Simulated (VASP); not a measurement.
# PmSe (Fm-3m) in VASP: further runs

Runs on PmSe. Level: LDA+U. Tasks: single point.

Everything below comes from runs of VASP 6.6.1. Logs are shortened: lines on timing, memory, paths and dates and some standing lists are left out, and cuts for length are marked.

### 1 The cell of the first run

Symmetry: Fm-3m, No. 225, cubic system. Conventional cell: a = 5.939 Å, b = 5.939 Å, c = 5.939 Å, α = 90.00°, β = 90.00°, γ = 90.00°. Within 3.9 Å of Pm (site symmetry m-3m) lie 6 Se at 2.97 Å. Se (site symmetry m-3m) has 6 Pm at 2.97 Å within 3.9 Å.

### 2 Single point, LDA+U, collinear spin, ferromagnetic start

The input, INCAR:

```
PREC = Accurate
ENCUT = 600
EDIFF = 1E-6
ISMEAR = 0
SIGMA = 0.05
LREAL = False
LASPH = True
NELM = 200
ALGO = Normal
ISIF = 2
LWAVE = False
LCHARG = True
ISPIN = 2
MAGMOM = 4 0
LORBIT = 11
LMAXMIX = 6
LDAU = True
LDAUTYPE = 2
LDAUL = 3 -1
LDAUU = 1 0
LDAUJ = 0 0
LDAUPRINT = 1
GGA = CA
LELF = True
LVHAR = True
NBANDS = 22
GGA_COMPAT = False
```

The input, KPOINTS:

```
regular mesh
0
Gamma
  6 6 6
```

The input, POSCAR:

```
PmSe
1.0
    0.0000000000      2.9695369900      2.9695369900
    2.9695369900      0.0000000000      2.9695369900
    2.9695369900      2.9695369900      0.0000000000
Pm Se
1 1
Direct
    0.5000000000      0.5000000000      0.5000000000
    0.0000000000      0.0000000000      0.0000000000
```

Potentials or basis: VASP PAW PBE potentials, release 64 (Pm, Se).

Started as:

```bash
cat potpaw_PBE.64/Pm/POTCAR potpaw_PBE.64/Se/POTCAR > POTCAR
mpirun -np 1 vasp_std > vasp.out
```

OUTCAR:

```text
PREC = Accurate
   ENCUT = 600
   EDIFF = 1E-6
   ISMEAR = 0
   LREAL = False
   LASPH = True
   NELM = 200
   ISIF = 2
   ISPIN = 2
   LORBIT = 11
   GGA = CA

 ion  position               nearest neighbor table
   1  0.500  0.500  0.500-   2 2.97   2 2.97   2 2.97   2 2.97   2 2.97   2 2.97
   2  0.000  0.000  0.000-   1 2.97   1 2.97   1 2.97   1 2.97   1 2.97   1 2.97

  LATTYP: Found a face centered cubic cell.
 ALAT       =     5.9390739800

  Lattice vectors:

 A1 = (   0.0000000000,   2.9695369900,   2.9695369900)
 A2 = (   2.9695369900,   0.0000000000,   2.9695369900)
 A3 = (   2.9695369900,   2.9695369900,   0.0000000000)

Analysis of symmetry for initial positions (statically):
=====================================================================
 Subroutine PRICEL returns:
 Original cell was already a primitive cell.

 Routine SETGRP: Setting up the symmetry group for a
 face centered cubic supercell.

 Subroutine GETGRP returns: Found 48 space group operations
 (whereof 48 operations were pure point group operations)
 out of a pool of 48 trial point group operations.

The static configuration has the point symmetry O_h .

Analysis of symmetry for dynamics (positions and initial velocities):
=====================================================================
 Subroutine PRICEL returns:
 Original cell was already a primitive cell.

 Routine SETGRP: Setting up the symmetry group for a
 face centered cubic supercell.

 Subroutine GETGRP returns: Found 48 space group operations
 (whereof 48 operations were pure point group operations)
 out of a pool of 48 trial point group operations.

The dynamic configuration has the point symmetry O_h .

Analysis of structural, dynamic, and magnetic symmetry:
=====================================================================
 Subroutine PRICEL returns:
 Original cell was already a primitive cell.

 Routine SETGRP: Setting up the symmetry group for a
 face centered cubic supercell.

 Subroutine GETGRP returns: Found 48 space group operations
[... 173 lines left out ...]
  o =  0.5133  v =  0.0019 -0.0000  0.0015  0.9436  0.2028 -0.0000 -0.2618  0.0000  0.0000  0.0000  0.0000  0.0000  0.0000  0.0000      0.0000  0.0000  0.0000  0.0000  0.0000  0.0000  0.0000  0.0000  0.0000  0.0000  0.0000  0.0000  0.0000  0.0000
  o =  0.9512  v = -0.0001 -0.0000  0.0001  0.0000 -0.1061  0.9909 -0.0822  0.0000  0.0000  0.0000  0.0000  0.0000  0.0000  0.0000      0.0000  0.0000  0.0000  0.0000  0.0000  0.0000  0.0000  0.0000  0.0000  0.0000  0.0000  0.0000  0.0000  0.0000
  o =  0.9512  v =  0.6116  0.0000 -0.7895  0.0000 -0.0405 -0.0068 -0.0314  0.0000  0.0000  0.0000  0.0000  0.0000  0.0000  0.0000      0.0000  0.0000  0.0000  0.0000  0.0000  0.0000  0.0000  0.0000  0.0000  0.0000  0.0000  0.0000  0.0000  0.0000
  o =  0.9512  v = -0.0317 -0.0000  0.0409  0.0000 -0.7824 -0.1341 -0.6060  0.0000  0.0000  0.0000  0.0000  0.0000  0.0000  0.0000      0.0000  0.0000  0.0000  0.0000  0.0000  0.0000  0.0000  0.0000  0.0000  0.0000  0.0000  0.0000  0.0000  0.0000

 number of electron      21.0000002 magnetization       4.7415315

 Free energy of the ion-electron system (eV)
  ---------------------------------------------------
  ext. energy  EPLUGINS =         0.00000000
  ---------------------------------------------------
  free energy    TOTEN  =       -15.74029893 eV

  energy without entropy =      -15.72417750  energy(sigma->0) =      -15.73223821

 E-fermi :   6.1199     XC(G=0): -10.3700

 val. band max:        6.1131140247   @ k =   0.5000   0.0000   0.0000
 cond. band min:       6.1244071984   @ k =  -0.3333   0.1667   0.0000
 fundamental gap:      0.0112931737
 Fermi energy:         6.1198728675

 spin component 1

 k-point     1 :       0.0000    0.0000    0.0000
  band No.  band energies     occupation
      1     -32.3126      1.00000
      2     -12.8067      1.00000
      3     -12.8067      1.00000
      4     -12.8067      1.00000
      5      -7.7831      1.00000
      6       3.6126      1.00000
[... 389 lines left out ...]
     21      12.2164      0.00000
     22      14.3363      0.00000
 Fermi energy:         6.1198728675

 spin component 2

 k-point     1 :       0.0000    0.0000    0.0000
  band No.  band energies     occupation
      1     -30.4138      1.00000
      2     -11.3661      1.00000
      3     -11.3661      1.00000
      4     -11.3661      1.00000
      5      -7.7463      1.00000
      6       3.8642      1.00000
[... 389 lines left out ...]
     21      12.7421      0.00000
     22      14.8930      0.00000

------------------------ aborting loop because EDIFF is reached ----------------------------------------

  FORCE on cell =-STRESS in cart. coord.  units (eV):
  Direction    XX          YY          ZZ          XY          YZ          ZX
  --------------------------------------------------------------------------------------
  -------------------------------------------------------------------------------------
  Total       -0.8029644     -0.8029644     -0.8029644      0.0000000     -0.0000000     -0.0000000
  in kB      -24.5646554    -24.5646554    -24.5646554      0.0000000     -0.0000000     -0.0000000
  external PRESSURE =     -24.5646554 kB  Pullay stress =       0.0000000 kB

 VOLUME and BASIS-vectors are now :
 -----------------------------------------------------------------------------
  energy-cutoff  :      600.00
  volume of cell :       52.37
      direct lattice vectors                 reciprocal lattice vectors
     0.000000000  2.969536990  2.969536990    -0.168376417  0.168376417  0.168376417
     2.969536990  0.000000000  2.969536990     0.168376417 -0.168376417  0.168376417
     2.969536990  2.969536990  0.000000000     0.168376417  0.168376417 -0.168376417

 POSITION                                       TOTAL-FORCE (eV/Angst)
 -----------------------------------------------------------------------------------
      2.96954      2.96954      2.96954        -0.000000      0.000000     -0.000000
      0.00000      0.00000      0.00000         0.000000     -0.000000      0.000000
 -----------------------------------------------------------------------------------
    total drift:                                0.000000      0.000000      0.000000

  FREE ENERGIE OF THE ION-ELECTRON SYSTEM (eV)
  ---------------------------------------------------
  free  energy   TOTEN  =       -15.7402989254 eV

  energy  without entropy=      -15.7241774978  energy(sigma->0) =      -15.73223821

 total charge

# of ion       s       p       d       f       tot
--------------------------------------------------
    1        1.992   5.546   0.428   4.448  12.414
    2        1.441   2.457   0.028   0.000   3.925
--------------------------------------------------
tot          3.433   8.003   0.455   4.448  16.339

 magnetization (x)

# of ion       s       p       d       f       tot
--------------------------------------------------
    1       -0.010   0.007   0.073   4.397   4.468
    2       -0.006  -0.053   0.011   0.000  -0.048
--------------------------------------------------
tot         -0.016  -0.046   0.084   4.397   4.419
```

stdout:

```text
POSCAR found type information on POSCAR PmSe
 POSCAR found :  2 types and       2 ions
 scaLAPACK will be used
 -----------------------------------------------------------------------------
|                                                                             |
|                                                                             |
|     You enforced a specific xc type in the INCAR file but a different       |
|     I HOPE YOU KNOW WHAT YOU ARE DOING!                                     |
|                                                                             |
 -----------------------------------------------------------------------------

 LDA part: xc-table for (Slater(with rela. corr.)+CA(PZ))
 , standard interpolation
 POSCAR, INCAR and KPOINTS ok, starting setup
 FFT: planning ... GRIDC
 FFT: planning ... GRID_SOFT
 FFT: planning ... GRID
 WAVECAR not read
 entering main loop
```

Run time: 62 s. Hardware: 1 thread of Intel Xeon (Emerald Rapids), shared host; peak memory 0.21 GiB.

Results:

| Quantity | Value |
| --- | --- |
| Free energy | -15.7403 eV |
| Pressure | -2.5 GPa |
| Net moment | 4.74 μB per cell |
| Site moments | Pm +4.47; Se -0.05 μB |
| Valence electrons inside the program's atomic spheres | Pm 12.41; Se 3.92 |

Levels at points of the mesh, in eV from the Fermi level:
Spin up:
| k point | band 11 | band 12 | band 13 | band 14 | band 15 | band 16 |
| --- | --- | --- | --- | --- | --- | --- |
| (0.00, 0.00, 0.00) | -0.57 | 0.34 | 0.56 | 0.56 | 0.56 | 0.69 |
| (0.50, 0.00, 0.00) | -0.57 | -0.14 | -0.01 | -0.01 | 0.52 | 3.20 |
| (0.50, 0.50, 0.00) | -0.52 | -0.52 | -0.05 | 0.21 | 0.21 | 0.58 |
Spin down:
```csv
k point,band 5,band 6,band 7,band 8,band 9,band 10,band 11,band 12
"(0.00, 0.00, 0.00)",-13.87,-2.26,-2.26,-2.26,1.19,1.19,1.19,1.63
"(0.50, 0.00, 0.00)",-12.59,-5.33,-3.80,-3.80,2.18,3.04,3.08,3.08
"(0.50, 0.50, 0.00)",-13.54,-3.52,-2.63,-2.63,-0.85,2.94,3.07,3.25
```

Eigenvalues of the final occupation matrices:
| site | spin | trace | eigenvalues |
| --- | --- | --- | --- |
| site 1 f | 1 | 4.43 | 0.04 0.51 0.51 0.51 0.95 0.95 0.95 |
| site 1 f | 2 | 0.03 | 0.00 0.00 0.00 0.00 0.01 0.01 0.01 |

Caveat: the magnetic or orbital state may not be the lowest; the PAW data sets were made with another functional, which shifts forces and pressure a little; spin-orbit coupling is left out, which moves the levels of the heavy elements.

### 3 Single point, LDA+U, collinear spin, ferromagnetic start

The input, INCAR:

```
SYSTEM = PmSe
  PREC = Accurate
  ENCUT = 600
  EDIFF = 1E-6
  ISMEAR = 0
  SIGMA = 0.05
  LREAL = .FALSE.
  LASPH = .TRUE.
  NELM = 200
  ALGO = Normal
  ISIF = 2
  LWAVE = .FALSE.
  LCHARG = .FALSE.
  ISPIN = 2
  MAGMOM = 4 0
  LORBIT = 11
  LMAXMIX = 6
  LDAU = .TRUE.
  LDAUTYPE = 2
  LDAUL = 3 -1
  LDAUU = 1 0
  LDAUJ = 0 0
  LDAUPRINT = 1
  GGA = CA
  NBANDS = 22
  GGA_COMPAT = .FALSE.
```

The input, KPOINTS:

```
regular mesh
0
G
  6 6 6
  0 0 0
```

POSCAR is that of step 2.

Potentials or basis: VASP PAW PBE potentials, release 64 (Pm, Se).

Started as:

```bash
cat potpaw_PBE.64/Pm/POTCAR potpaw_PBE.64/Se/POTCAR > POTCAR
mpirun -np 1 vasp_std > vasp.out
```

Wall time 50 s (1 thread of Intel Xeon 8481C, shared host); peak memory 0.21 GiB.

It converged, with:

```
Free energy                                           : -15.7403 eV
Pressure                                              : -2.5 GPa
Net moment                                            : 4.74 μB per cell
Site moments                                          : Pm +4.47; Se -0.05 μB
Valence electrons inside the program's atomic spheres : Pm 12.41; Se 3.92
```

Levels at points of the mesh, in eV from the Fermi level:
Spin up:
```csv
k point,band 10,band 11,band 12,band 13,band 14,band 15,band 16,band 17
"(0.00, 0.00, 0.00)",-0.57,-0.57,0.34,0.56,0.56,0.56,0.69,0.69
"(0.50, 0.00, 0.00)",-0.73,-0.57,-0.14,-0.01,-0.01,0.52,3.20,3.33
"(0.50, 0.50, 0.00)",-0.70,-0.52,-0.52,-0.05,0.21,0.21,0.58,2.85
```
Spin down:
```
           k point  band 4  band 5  band 6  band 7  band 8  band 9  band 10  band 11  band 12  band 13
(0.00, 0.00, 0.00)  -17.49  -13.87   -2.26   -2.26   -2.26    1.19     1.19     1.19     1.63     2.19
(0.50, 0.00, 0.00)  -17.52  -12.59   -5.33   -3.80   -3.80    2.18     3.04     3.08     3.08     3.25
(0.50, 0.50, 0.00)  -17.65  -13.54   -3.52   -2.63   -2.63   -0.85     2.94     3.07     3.25     3.25
```

Eigenvalues of the final occupation matrices:
```tsv
site	spin	trace	eigenvalues
site 1 f	1	4.43	0.04 0.51 0.51 0.51 0.95 0.95 0.95
site 1 f	2	0.03	0.00 0.00 0.00 0.00 0.01 0.01 0.01
```

Caveat: the magnetic or orbital state may not be the lowest; the PAW data sets were made with another functional, which shifts forces and pressure a little; spin-orbit coupling is left out, which moves the levels of the heavy elements. The state reached can hang on the start; a lower one may exist.
